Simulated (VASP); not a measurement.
# TiH (P6_3mc) in VASP: notebook, part 2 of 2

VASP 6.6.1.

**3. Single point, revPBE+D3(BJ)**

This run uses another cell than the first one, of 8.86 Å³/atom, 1.053 times its volume.

INCAR reads:

```
  ALGO = Normal
  EDIFF = 1E-6
  ENCUT = 500
  GGA = RE
  GGA_COMPAT = F
  ISIF = 2
  ISMEAR = 1
  IVDW = 12
  LASPH = T
  LCHARG = F
  LREAL = F
  LWAVE = F
  NBANDS = 21
  NELM = 120
  PREC = Accurate
  SIGMA = 0.05
```

KPOINTS reads:

```
k-points
0
Gamma
  6 6 4
```

POSCAR reads:

```
TiH
1.0
    2.9003262109      0.0000000000      0.0000000000
   -1.4501631055      2.5117561779      0.0000000000
    0.0000000000      0.0000000000      4.8633423897
Ti H
2 2
Direct
    0.3333333333      0.6666666667      0.0039264929
    0.6666666667      0.3333333333      0.5039264929
    0.3333333333      0.6666666667      0.3710735071
    0.6666666667      0.3333333333      0.8710735071
```

Potentials or basis: VASP PAW PBE potentials, release 64 (Ti_sv, H).

On the command line:

```console
$ cat potpaw_PBE.64/Ti_sv/POTCAR potpaw_PBE.64/H/POTCAR > POTCAR
$ mpirun -np 1 vasp_std > vasp.out
```

OUTCAR:

```text
EDIFF = 1E-6
   ENCUT = 500
   GGA = RE
   ISIF = 2
   ISMEAR = 1
   IVDW = 12
   LASPH = T
   LREAL = F
   NELM = 120
   PREC = Accurate
 IVDW          = 12

 ion  position               nearest neighbor table
   1  0.333  0.667  0.004-   3 1.79   4 1.79   4 1.79   4 1.79
   2  0.667  0.333  0.504-   4 1.79   3 1.79   3 1.79   3 1.79
   3  0.333  0.667  0.371-   1 1.79   2 1.79   2 1.79   2 1.79
   4  0.667  0.333  0.871-   2 1.79   1 1.79   1 1.79   1 1.79

  LATTYP: Found a hexagonal cell.
 ALAT       =     2.9003262109
 C/A-ratio  =     1.6768259968

  Lattice vectors:

 A1 = (   2.9003262109,   0.0000000000,   0.0000000000)
 A2 = (  -1.4501631055,   2.5117561779,   0.0000000000)
 A3 = (   0.0000000000,   0.0000000000,   4.8633423897)

Analysis of symmetry for initial positions (statically):
=====================================================================
 Subroutine PRICEL returns:
 Original cell was already a primitive cell.

 Routine SETGRP: Setting up the symmetry group for a
 hexagonal supercell.

 Subroutine GETGRP returns: Found 12 space group operations
 (whereof  6 operations were pure point group operations)
 out of a pool of 24 trial point group operations.

The static configuration has the point symmetry C_3v.
 The point group associated with its full space group is C_6v.

Analysis of symmetry for dynamics (positions and initial velocities):
=====================================================================
 Subroutine PRICEL returns:
 Original cell was already a primitive cell.

 Routine SETGRP: Setting up the symmetry group for a
 hexagonal supercell.

 Subroutine GETGRP returns: Found 12 space group operations
 (whereof  6 operations were pure point group operations)
[... 118 lines left out ...]
   ISMEAR =     1;   SIGMA  =   0.05  broadening in eV -4-tet -1-fermi 0-gaus
   EFERMI_NEDOS =   21; number of points for ismear=-14 and -15
   IALGO  =     38    algorithm
   IMIX   =      4    mixing-type and parameters
     AMIX     =   0.40;   BMIX     =  1.00
     AMIX_MAG =   1.60;   BMIX_MAG =  1.00
  volume/ion in A,a.u.               =       8.86        59.77
  Fermi-wavevector in a.u.,A,eV,Ry     =   1.476657  2.790477 29.667710  2.180515
  Thomas-Fermi vector in A             =   2.591157
   LORBIT       =      0    0 simple, 1 ext, 2 COOP (PROOUT), +10 PAW based schemes
   GGA     = RE    functional components
   LHFCALC =     F    Hartree Fock is set to
   AEXX    =    0.0000 exact exchange contribution
   IVDW    =    12    specifies the selected vdW correction
   LEPSILON=     F    determine dielectric tensor
   LRPA    =     F    only Hartree local field effects (RPA)
 non-spin polarized calculation
 Methfessel and Paxton  Order N= 1 SIGMA  =   0.05
  energy-cutoff  :      500.00
  volume of cell :       35.43
 maximum number of plane-waves:       911
 NGX is ok and might be reduce to    24
   NGX = 11   NGY = 11   NGZ = 17

 number of electron      25.9999995 magnetization

 Free energy of the ion-electron system (eV)
  ---------------------------------------------------
  ext. energy  EPLUGINS =         0.00000000
  ---------------------------------------------------
  free energy    TOTEN  =       -22.35729058 eV

  energy without entropy =      -22.35506434  energy(sigma->0) =      -22.35654850

 E-fermi :   8.9036     XC(G=0): -11.9007

 val. band max:        8.9012066591   @ k =   0.5000  -0.0000   0.0000
 cond. band min:       8.9243997446   @ k =   0.1667  -0.0000   0.2500
 fundamental gap:      0.0231930855
 Fermi energy:         8.9035655736

 k-point     1 :       0.0000    0.0000    0.0000
  band No.  band energies     occupation
      1     -47.9426      2.00000
      2     -47.8311      2.00000
      3     -24.4102      2.00000
      4     -23.8914      2.00000
      5     -23.8914      2.00000
      6     -23.8162      2.00000
[... 493 lines left out ...]
     20      14.3347      0.00000
     21      16.7856      0.00000

------------------------ aborting loop because EDIFF is reached ----------------------------------------

 Edisp (eV)   -3.00895

 E8    (eV) :    -2.0850

  FORCE on cell =-STRESS in cart. coord.  units (eV):
  Direction    XX          YY          ZZ          XY          YZ          ZX
  --------------------------------------------------------------------------------------
  -------------------------------------------------------------------------------------
  Total       2.17333     2.17333     2.14576    -0.00000     0.00000     0.00000
  in kB      98.28288    98.28288    97.03611    -0.00000     0.00000     0.00000
  external pressure =       97.87 kB  Pullay stress =        0.00 kB

 VOLUME and BASIS-vectors are now :
 -----------------------------------------------------------------------------
  energy-cutoff  :      500.00
  volume of cell :       35.43
      direct lattice vectors                 reciprocal lattice vectors
     2.900326211  0.000000000  0.000000000     0.344788802  0.199063908  0.000000000
    -1.450163105  2.511756178  0.000000000     0.000000000  0.398127815  0.000000000
     0.000000000  0.000000000  4.863342390     0.000000000  0.000000000  0.205619905

 POSITION                                       TOTAL-FORCE (eV/Angst)
 -----------------------------------------------------------------------------------
     -0.00000      1.67450      0.01910         0.000000     -0.000000      0.001299
      1.45016      0.83725      2.45077        -0.000000      0.000000      0.001299
     -0.00000      1.67450      1.80466        -0.000000     -0.000000     -0.001299
      1.45016      0.83725      4.23633        -0.000000     -0.000000     -0.001299
 -----------------------------------------------------------------------------------
    total drift:                               -0.000000      0.000000     -0.000514

  FREE ENERGIE OF THE ION-ELECTRON SYSTEM (eV)
  ---------------------------------------------------
  free  energy   TOTEN  =       -25.3662420057 eV

  energy  without entropy=      -25.3640157644  energy(sigma->0) =      -25.36549993
```

stdout:

```text
POSCAR found type information on POSCAR TiH
 POSCAR found :  2 types and       4 ions
 scaLAPACK will be used
 -----------------------------------------------------------------------------
|                                                                             |
|                                                                             |
|     You enforced a specific xc type in the INCAR file but a different       |
|     I HOPE YOU KNOW WHAT YOU ARE DOING!                                     |
|                                                                             |
 -----------------------------------------------------------------------------

 LDA part: xc-table for (Slater+PW92), standard interpolation
 POSCAR, INCAR and KPOINTS ok, starting setup
 FFT: planning ... GRIDC
 FFT: planning ... GRID_SOFT
 FFT: planning ... GRID
 WAVECAR not read
 entering main loop
```

Run time: 9.4 s. Hardware: 1 thread of AMD EPYC 9R45 (Zen 5), shared host; peak memory 0.14 GiB.

Results:

| Quantity | Value |
| --- | --- |
| Free energy | -25.3662 eV |
| Pressure | 9.8 GPa |
| Band gap on the k mesh | zero (band 13 reaches 9.39 eV, above the bottom of band 14 at 7.87 eV) |
| Dispersion energy per atom | -0.752 eV |

Levels at points of the mesh, in eV from the Fermi level:
```tsv
k point	band 9	band 10	band 11	band 12	band 13	band 14	band 15	band 16	band 17	band 18
(0.00, 0.00, 0.00)	-9.36	-6.75	-1.15	0.22	0.49	0.49	0.90	0.90	1.77	1.77
(0.50, 0.00, 0.00)	-6.71	-5.93	-2.21	-1.97	0.00	0.54	0.62	3.32	3.47	3.54
(0.00, 0.00, 0.50)	-7.97	-7.97	-1.16	-1.16	0.48	0.48	0.48	0.48	2.73	2.73
(0.50, 0.00, 0.50)	-6.20	-6.20	-2.25	-2.25	0.22	0.22	1.70	1.70	3.45	3.45
```

Caveat: the k points lie up to 0.42 Å⁻¹ apart; the PAW data sets were made with another functional, which shifts forces and pressure a little; pairwise dispersion overbinds metals, which lowers pressure and volume.
